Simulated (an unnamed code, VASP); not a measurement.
**Hg in VASP and in the unnamed code**

```
Hg
1.0
     5.07079    0.00000    0.00000
    -2.53539    4.39143    0.00000
     0.00000    0.00000    3.10839
Hg
3
Direct
  0.00000 0.00000 0.00000
  0.33333 0.66667 0.50000
  0.66667 0.33333 0.50000
```

Alike in both runs: task relaxation of cell and atoms; functional RPBE; k mesh 7 × 7 × 10; occupations fermi-dirac, width 0.1 eV; no spin polarisation.

```csv
,VASP,unnamed code
version,VASP 6.6.1,unnamed code
potentials or method,"VASP PAW PBE potentials, release 64 (Hg)","plane waves (420 eV) with PAW, scalar-relativistic"
plane-wave cutoff (eV),600,420
valence electrons in the cell,36,60
```

The unnamed code gave:

| Quantity | Value |
| --- | --- |
| relaxed volume (Å³/atom) | 105.08 |
| relaxed length of the cell vector where the two differ most in proportion (Å) | 8.407 |

Q: Which values does VASP return?

A: Relaxed volume (Å³/atom): 87.07; relaxed length of the cell vector where the two differ most in proportion (Å): 7.883.

VASP's potentials were made for PBE, not for RPBE. One of these differences is far larger than is usual between the two programs; its cause wasn't traced. VASP's potentials hold 36 valence electrons a cell and the unnamed code's 60, so a difference there can come from the potentials and not from the codes.

Neither program's run includes spin-orbit coupling. Noted on VASP's run: the volume moved by over 15 %.

Time and hardware:

|  | VASP | unnamed code |
| --- | --- | --- |
| wall time | not given | 170 s |
| run on | 1 core | 2 threads |
| processor | virtual AMD Turin | Arm Neoverse V1 |
| launch command | `mpirun -np 1 vasp_std > vasp.out` | not recorded |

Each time is that of a single run on a host shared with other jobs, which can slow it. The unnamed code's time covers its whole relaxation, of 33 steps. The unnamed code was a development build.
